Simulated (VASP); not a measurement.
# SnO2 (Fm-3m) in VASP: settings compared

SnO2 is run at these levels: LDA, PBEsol; tasks: vibrations by perturbation theory, elastic constants.

Everything below comes from runs of VASP 6.6.1. Logs are shortened: lines on timing, memory, paths and dates and some standing lists are left out, and cuts for length are marked.

**1. The cell of the first run**

It takes space group Fm-3m (No. 225, cubic). The conventional cell has a = 5.148 Å, b = 5.148 Å, c = 5.148 Å, α = 90.00°, β = 90.00°, γ = 90.00°. Sn (site symmetry m-3m) has 8 O at 2.23 Å within 2.9 Å. Within 2.9 Å of O (site symmetry -43m) lie 4 Sn at 2.23 Å and 6 O at 2.57 Å.

**2. Vibrations by perturbation theory, LDA**

File INCAR:

```
PREC = Accurate
ENCUT = 520
EDIFF = 1E-8
ISMEAR = -1
SIGMA = 0.05
LREAL = F
LASPH = T
NELM = 100
ALGO = Normal
ISIF = 2
LWAVE = F
LCHARG = T
NBANDS = 20
IBRION = 8
NSW = 1
```

File KPOINTS:

```
Automatic mesh
0
Gamma
  7 7 7
```

File POSCAR:

```
SnO2
1.0
    0.0000000000      2.5741500000      2.5741500000
    2.5741500000      0.0000000000      2.5741500000
    2.5741500000      2.5741500000      0.0000000000
Sn O
1 2
Direct
    0.0000000000      0.0000000000      0.0000000000
    0.7500000000      0.7500000000      0.7500000000
    0.2500000000      0.2500000000      0.2500000000
```

Potentials or basis: VASP PAW LDA potentials, release 64 (Sn_d, O).

On the command line:

```bash
$ cat potpaw_LDA.64/Sn_d/POTCAR potpaw_LDA.64/O/POTCAR > POTCAR
$ mpirun -np 1 vasp_std > vasp.out
```

OUTCAR:

```text
PREC = Accurate
   ENCUT = 520
   EDIFF = 1E-8
   ISMEAR = -1
   LREAL = F
   LASPH = T
   NELM = 100
   ISIF = 2
   IBRION = 8
   NSW = 1

 ion  position               nearest neighbor table
   1  0.000  0.000  0.000-   2 2.23   3 2.23   2 2.23   2 2.23   2 2.23   3 2.23   3 2.23   3 2.23

   2  0.750  0.750  0.750-   1 2.23   1 2.23   1 2.23   1 2.23
   3  0.250  0.250  0.250-   1 2.23   1 2.23   1 2.23   1 2.23

  LATTYP: Found a face centered cubic cell.
 ALAT       =     5.1483000000

  Lattice vectors:

 A1 = (   0.0000000000,   2.5741500000,   2.5741500000)
 A2 = (   2.5741500000,   0.0000000000,   2.5741500000)
 A3 = (   2.5741500000,   2.5741500000,   0.0000000000)

Analysis of symmetry for initial positions (statically):
=====================================================================
 Subroutine PRICEL returns:
 Original cell was already a primitive cell.

 Routine SETGRP: Setting up the symmetry group for a
 face centered cubic supercell.

 Subroutine GETGRP returns: Found 48 space group operations
 (whereof 48 operations were pure point group operations)
 out of a pool of 48 trial point group operations.

The static configuration has the point symmetry O_h .

Analysis of symmetry for dynamics (positions and initial velocities):
=====================================================================
 Subroutine PRICEL returns:
 Original cell was already a primitive cell.

 Routine SETGRP: Setting up the symmetry group for a
 face centered cubic supercell.

 Subroutine GETGRP returns: Found 48 space group operations
 (whereof 48 operations were pure point group operations)
 out of a pool of 48 trial point group operations.

The dynamic configuration has the point symmetry O_h .

 Subroutine INISYM returns: Found 48 space group operations
 (whereof 48 operations are pure point group operations),
 and found     1 'primitive' translations

----------------------------------------------------------------------------------------

                                     Primitive cell

  volume of cell :      34.1139

  direct lattice vectors                    reciprocal lattice vectors
     0.000000000  2.574150000  2.574150000    -0.194238875  0.194238875  0.194238875
     2.574150000  0.000000000  2.574150000     0.194238875 -0.194238875  0.194238875
     2.574150000  2.574150000  0.000000000     0.194238875  0.194238875 -0.194238875

  length of vectors
     3.640397842  3.640397842  3.640397842     0.336431600  0.336431600  0.336431600

  position of ions in fractional coordinates (direct lattice)
     0.000000000  0.000000000  0.000000000
     0.750000000  0.750000000  0.750000000
     0.250000000  0.250000000  0.250000000

  ion indices of the primitive-cell ions
   primitive index   ion index
                 1           1
                 2           2
                 3           3

----------------------------------------------------------------------------------------

 KPOINTS: Automatic mesh

Automatic generation of k-mesh.
 Grid dimensions read from file:
 generate k-points for:    7    7    7

 Generating k-lattice:

  Cartesian coordinates                     Fractional coordinates (reciprocal lattice)
[... 85 lines left out ...]
   LRPA    =     F    only Hartree local field effects (RPA)
 non-spin polarized calculation
  energy-cutoff  :      520.00
  volume of cell :       34.11
 maximum number of plane-waves:       941
   NGX = 13   NGY = 13   NGZ = 13

--------------------------------------- Ionic step        1  -------------------------------------------

 number of electron      25.9999992 magnetization

 Free energy of the ion-electron system (eV)
  ---------------------------------------------------
  ext. energy  EPLUGINS =         0.00000000
  ---------------------------------------------------
  free energy    TOTEN  =       -20.43827401 eV

  energy without entropy =      -20.43676416  energy(sigma->0) =      -20.43751909

 E-fermi :   7.1300     XC(G=0): -12.1815

 val. band max:        6.9451551398   @ k =  -0.4286   0.4286   0.0000
 cond. band min:       8.4992184429   @ k =   0.1429   0.0000   0.0000
 fundamental gap:      1.5540633030
 Fermi energy:         7.1299757026

 k-point     1 :       0.0000    0.0000    0.0000
  band No.  band energies     occupation
      1     -13.3835      2.00000
      2     -13.3835      2.00000
      3     -13.3835      2.00000
      4     -13.2458      2.00000
      5     -13.2458      2.00000
      6     -12.0509      2.00000
[... 449 lines left out ...]
     19      23.1155      0.00000
     20      25.2784      0.00000

------------------------ aborting loop because EDIFF is reached ----------------------------------------

  FORCE on cell =-STRESS in cart. coord.  units (eV):
  Direction    XX          YY          ZZ          XY          YZ          ZX
  --------------------------------------------------------------------------------------
  -------------------------------------------------------------------------------------
  Total       -2.4278080     -2.4278080     -2.4278080      0.0000000      0.0000000      0.0000000
  in kB     -114.0232407   -114.0232407   -114.0232407      0.0000000      0.0000000      0.0000000
  external PRESSURE =    -114.0232407 kB  Pullay stress =       0.0000000 kB

 VOLUME and BASIS-vectors are now :
 -----------------------------------------------------------------------------
  energy-cutoff  :      520.00
  volume of cell :       34.11
      direct lattice vectors                 reciprocal lattice vectors
     0.000000000  2.574150000  2.574150000    -0.194238875  0.194238875  0.194238875
     2.574150000  0.000000000  2.574150000     0.194238875 -0.194238875  0.194238875
     2.574150000  2.574150000  0.000000000     0.194238875  0.194238875 -0.194238875

 POSITION                                       TOTAL-FORCE (eV/Angst)
 -----------------------------------------------------------------------------------
      0.00000      0.00000      0.00000        -0.000000     -0.000000     -0.000000
      3.86123      3.86123      3.86123         0.000000      0.000000     -0.000000
      1.28707      1.28707      1.28707        -0.000000     -0.000000      0.000000
 -----------------------------------------------------------------------------------
    total drift:                                0.000000     -0.000000      0.000000

  FREE ENERGIE OF THE ION-ELECTRON SYSTEM (eV)
  ---------------------------------------------------
  free  energy   TOTEN  =       -20.4382740071 eV

  energy  without entropy=      -20.4367641639  energy(sigma->0) =      -20.43751909

[... ionic steps 2 to 3 ...]

--------------------------------------- Ionic step        4  -------------------------------------------

------------------------ aborting loop because EDIFF is reached ----------------------------------------

[... ionic steps 5 to 6 ...]

--------------------------------------- Ionic step        7  -------------------------------------------

 Free energy of the ion-electron system (eV)
  ---------------------------------------------------
  ---------------------------------------------------
  free energy    TOTEN  =        -0.35880181 eV

  energy without entropy =       -0.35880181

------------------------ aborting loop because EDIFF is reached ----------------------------------------

 INTERNAL STRAIN TENSOR  FOR ION    2  DIRECTION 1   (eV/Angst):
 -----------------------------------------------------------------------------
     0.00804  0.00000  0.00000
     0.00000 -0.00473  1.15957
     0.00000  1.15957 -0.00473

 INTERNAL STRAIN TENSOR FOR ION    3 for displacements in x,y,z  (eV/Angst):
          X           Y           Z          XY          YZ          ZX
  --------------------------------------------------------------------------------
  x    -0.00000     0.00000     0.00000     0.00000    -1.15957     0.00000
  y     0.00000     0.00000     0.00000     0.00000     0.00000    -1.15957
  z     0.00000     0.00000     0.00000    -1.15957     0.00000     0.00000

 SECOND DERIVATIVES (NOT SYMMETRIZED)
 ------------------------------------
               1X          1Y          1Z          2X          2Y          2Z          3X          3Y          3Z
  1X    -7.029269    0.000000    0.000000    3.514634    0.000000    0.000000    3.514634    0.000000    0.000000
  1Y     0.000000   -7.029269    0.000000    0.000000    3.514634    0.000000    0.000000    3.514634    0.000000
  1Z     0.000000    0.000000   -7.029269    0.000000    0.000000    3.514634    0.000000    0.000000    3.514634
  2X     3.522691    0.000000    0.000000   -8.675759    0.000000    0.000000    5.153068    0.000000    0.000000
  2Y     0.000000    3.522691    0.000000    0.000000   -8.675759    0.000000    0.000000    5.153068    0.000000
  2Z     0.000000    0.000000    3.522691    0.000000    0.000000   -8.675759    0.000000    0.000000    5.153068
  3X     3.522691    0.000000    0.000000    5.153068    0.000000    0.000000   -8.675759    0.000000    0.000000
  3Y     0.000000    3.522691    0.000000    0.000000    5.153068    0.000000    0.000000   -8.675759    0.000000
  3Z     0.000000    0.000000    3.522691    0.000000    0.000000    5.153068    0.000000    0.000000   -8.675759

 Eigenvectors and eigenvalues of the dynamical matrix
 ----------------------------------------------------

   1 f  =   14.533941 THz    91.319446 2PiTHz  484.800095 cm-1    60.107524 meV
             X         Y         Z           dx          dy          dz
      0.000000  0.000000  0.000000    -0.000000   -0.000000    0.000000
      3.861225  3.861225  3.861225    -0.098644    0.700192    0.000000
      1.287075  1.287075  1.287075     0.098644   -0.700192   -0.000000
[... 43 lines left out ...]
   9 f/i=    0.003866 THz     0.024293 2PiTHz    0.128967 cm-1     0.015990 meV
             X         Y         Z           dx          dy          dz
      0.000000  0.000000  0.000000    -0.154267    0.072405    0.871214
      3.861225  3.861225  3.861225    -0.056571    0.026551    0.319480
      1.287075  1.287075  1.287075    -0.056571    0.026551    0.319480

--------------------------------------------------------------------------------------------------------

 ELASTIC MODULI CONTR FROM IONIC RELAXATION (kBar)
 Direction    XX          YY          ZZ          XY          YZ          ZX
 --------------------------------------------------------------------------------
 XX          -0.0000     -0.0000      0.0000     -0.0000     -0.0000      0.0000
 YY          -0.0000     -0.0000      0.0000     -0.0000     -0.0000      0.0000
 ZZ           0.0000      0.0000     -0.0000      0.0000      0.0000     -0.0000
 XY          -0.0000     -0.0000      0.0000     -9.1331     -0.0000      0.0000
 YZ          -0.0000     -0.0000      0.0000     -0.0000     -9.1331      0.0000
 ZX           0.0000      0.0000     -0.0000      0.0000      0.0000     -9.1331
 --------------------------------------------------------------------------------
```

It took 3.1 min on 1 thread of Intel Xeon 8259CL, shared host; peak memory 0.22 GiB.

What came out:

| Item | Value |
| --- | --- |
| Highest phonon frequency at Γ, LO-TO splitting left out | 485 cm⁻¹ |

Phonon frequencies in cm⁻¹ (negative: imaginary):
```csv
q point,frequencies
"(0.000, 0.000, 0.000)",0 0 0 276 276 276 485 485 485
```

Caveat: the cell stands under pressure or tension, which shifts response properties; spin-orbit coupling is left out, which moves the levels of the heavy elements.

**3. Elastic constants, LDA**

File INCAR:

```
SYSTEM = SnO2
PREC     = Accurate       ! precision mode
ENCUT    = 600            ! plane-wave cutoff, eV
EDIFF    = 1E-8           ! SCF threshold, eV
ISMEAR   = -1             ! smearing method
SIGMA    = 0.05           ! smearing width, eV
LREAL    = .FALSE.        ! projectors in reciprocal space
LASPH    = .TRUE.         ! aspherical terms in the spheres
NELM     = 100            ! most SCF steps
ALGO     = Normal         ! electronic algorithm
ISIF     = 3              ! what is computed and relaxed
LWAVE    = .FALSE.        ! write WAVECAR
LCHARG   = .FALSE.        ! write CHGCAR
IBRION   = 6              ! ionic algorithm
NFREE    = 2            
POTIM    = 0.015          ! step
NSW      = 1              ! ionic steps
```

File KPOINTS:

```
regular mesh
0
G
  7 7 7
  0 0 0
```

POSCAR is that of step 2.

Potentials or basis: VASP PAW LDA potentials, release 64 (Sn_d, O).

On the command line:

```bash
$ cat potpaw_LDA.64/Sn_d/POTCAR potpaw_LDA.64/O/POTCAR > POTCAR
$ mpirun -np 1 vasp_std > vasp.out
```

It took 15 min on 1 thread of Intel Xeon 8259CL, shared host; peak memory 0.26 GiB.

Results (log left out):

- Elastic constants C11, C12, C44: 441, 30, 8 GPa
- Voigt bulk modulus: 167 GPa
- Highest phonon frequency at Γ, LO-TO splitting left out: 485 cm⁻¹

Phonon frequencies in cm⁻¹ (negative: imaginary):
| q point | frequencies |
| --- | --- |
| (0.000, 0.000, 0.000) | 0 0 0 276 276 276 485 485 485 |

Elastic tensor in Voigt notation (GPa, in the Cartesian axes of the cell as first typed):
```
441  30  30   0   0   0
 30 441  30   0   0   0
 30  30 441   0   0   0
  0   0   0   8   0   0
  0   0   0   0   8   0
  0   0   0   0   0   8
```

Clamped-ion elastic tensor (GPa):
```
441  30  30   0   0   0
 30 441  30   0   0   0
 30  30 441   0   0   0
  0   0   0   9   0   0
  0   0   0   0   9   0
  0   0   0   0   0   9
```

Pressure term: the cell is under a tension of 11.6 GPa (a pressure of −11.6 GPa), the mean of the first three numbers on the first "in kB" line of OUTCAR. That line isn't among those quoted here. By the convention of its IBRION = 6 tables, VASP leaves the pressure out of the nine constants of the upper-left block (C11, C12, …, C33). The slopes of stress against strain, which give the moduli and decide stability, include it. So 11.6 GPa was taken from those nine, and the others, such as C44, are unchanged. That makes C11 441 GPa in place of 452, and the Voigt bulk modulus 167 GPa in place of 178.

Caveat: the cell is under stress, which shifts elastic constants; spin-orbit coupling is left out, which moves the levels of the heavy elements.

**4. Elastic constants, PBEsol**

File INCAR:

```
SYSTEM = SnO2
PREC = Accurate
ENCUT = 600
EDIFF = 1E-8
ISMEAR = -1
SIGMA = 0.05
LREAL = .False.
LASPH = .True.
NELM = 80
ALGO = Normal
ISIF = 3
LWAVE = .False.
LCHARG = .False.
GGA = PS
NBANDS = 20
IBRION = 6
NFREE = 2
POTIM = 0.015
NSW = 1
```

File KPOINTS:

```
regular mesh
0
Gamma
  7 7 7
  0 0 0
```

POSCAR is that of step 3.

Potentials or basis: VASP PAW PBE potentials, release 64 (Sn_d, O).

On the command line:

```bash
$ cat potpaw_PBE.64/Sn_d/POTCAR potpaw_PBE.64/O/POTCAR > POTCAR
$ mpirun -np 1 vasp_std > vasp.out
```

Wall time 20 min (1 thread of Intel Xeon Platinum 8375C at 2.90GHz (Ice Lake), shared host); peak memory 0.28 GiB.

It converged, with:

```
Elastic constants C11, C12, C44                         : 448, 40, 10 GPa
Voigt bulk modulus                                      : 176 GPa
Highest phonon frequency at Γ, LO-TO splitting left out : 491 cm⁻¹
```

Phonon frequencies in cm⁻¹ (negative: imaginary):
```
              q point                    frequencies
(0.000, 0.000, 0.000)  0 0 0 284 284 284 491 491 491
```

Elastic tensor in Voigt notation (GPa, in the Cartesian axes of the cell as first typed):
```
448  40  40   0   0   0
 40 448  40   0   0   0
 40  40 448   0   0   0
  0   0   0  10   0   0
  0   0   0   0  10   0
  0   0   0   0   0  10
```

Clamped-ion elastic tensor (GPa):
```
448  40  40   0   0   0
 40 448  40   0   0   0
 40  40 448   0   0   0
  0   0   0  12   0   0
  0   0   0   0  12   0
  0   0   0   0   0  12
```

Pressure term: here the cell is under a tension of 6.6 GPa (a pressure of −6.6 GPa), so 6.6 GPa was taken from the nine constants of the upper-left block (C11, C12, …, C33). That makes C11 448 GPa in place of 454, and the Voigt bulk modulus 176 GPa in place of 182.

Caveat: the cell is under stress, which shifts elastic constants; the PAW data sets were made with another functional, which shifts forces and pressure a little; spin-orbit coupling is left out, which moves the levels of the heavy elements.
